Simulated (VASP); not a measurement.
ZrO2, 6 atoms in the cell. Symmetry: I4_1/amd, No. 141, tetragonal system. Conventional cell: a = 3.960 Å, b = 3.960 Å, c = 10.359 Å, α = 90.00°, β = 90.00°, γ = 90.00°. Zr (site symmetry -4m2) has 6 O at 2.04 to 2.12 Å within 2.7 Å. O (site symmetry 2mm) has 3 Zr at 2.04 to 2.12 Å and 2 O at 2.57 Å within 2.7 Å. 

* Program: VASP 6.6.1
* Task: single point
* Functional: r2SCAN
* Potentials or basis: VASP PAW PBE potentials, release 64 (Zr_sv, O)
* Cutoff: 660 eV
* k mesh: 8 × 8 × 8
* Occupations: gaussian, width 0.02 eV
* Spin: no spin polarisation
* Dipole correction: no
* Further INCAR settings: ALGO = Normal; EDIFF = 1e-06; NBANDS = 33

Potentials or basis: VASP PAW PBE potentials, release 64 (Zr_sv, O).

The run is started by

```bash
$ cat potpaw_PBE.64/Zr_sv/POTCAR potpaw_PBE.64/O/POTCAR > POTCAR
$ cp INCAR.step1 INCAR
$ mpirun -np 1 vasp_std > vasp.out
$ cp INCAR.step2 INCAR
$ mpirun -np 1 vasp_std > vasp.out
```

Hardware: 1 thread of Intel Xeon 8259CL, with other jobs on the host.

Q: Estimate the wall time of this run.

A: Run time: 45 min on 1 thread of Intel Xeon 8259CL (shared host), peak memory 0.5 GiB. Counts: k points 59.
